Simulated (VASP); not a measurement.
Here is a VASP 6.6.1 calculation.

INCAR

```
ALGO = Normal ; DIPOL = 0.5 0.5 0.500
EDIFF = 1E-6 ; ENCUT = 520
GGA = PE ; IDIPOL = 3
ISIF = 2 ; ISMEAR = -1
LASPH = T ; LCHARG = F
LDIPOL = T ; LREAL = F
LWAVE = F ; NBANDS = 28
NELM = 60 ; PREC = Accurate
SIGMA = 0.05
```

KPOINTS

```
k-points
0
Gamma
  9 9 1
```

The input POSCAR:

```
Ba
1.0
    4.3517731883      0.0000000000      0.0000000000
   -1.4505910628      4.1028911088      0.0000000000
    0.0000000000      0.0000000000     21.5050000000
Ba
4
Direct
    0.2500000000      0.2500000000      0.2557554166
    0.7500000000      0.7500000000      0.4169394852
    0.2500000000      0.2500000000      0.5830608006
    0.7500000000      0.7500000000      0.7442445834
```

Potentials or basis: VASP PAW PBE potentials, release 64 (Ba_sv).

Run with:

```bash
$ cat potpaw_PBE.64/Ba_sv/POTCAR > POTCAR
$ mpirun -np 1 vasp_std > vasp.out
```

Problem. What does it give for the largest force?

Solution. 0.009 eV/Å.

Problem. Estimate the band gap on the k mesh.

Solution. Zero (bands 20 and 21 overlap by 0.54 eV).

Forces on the atoms (eV/Å):
```
Ba   0.000  0.000 -0.009
Ba   0.000  0.000  0.004
Ba   0.000  0.000 -0.004
Ba   0.000  0.000  0.009
```

Caveat: spin-orbit coupling is left out, which moves the levels of the heavy elements.

Time and hardware: the PBE single point behind this (4 atoms in its input) took 3.3 min of wall time on one MPI rank of AMD EPYC 9R45 (Zen 5). The host was shared with other jobs, which can slow a run.
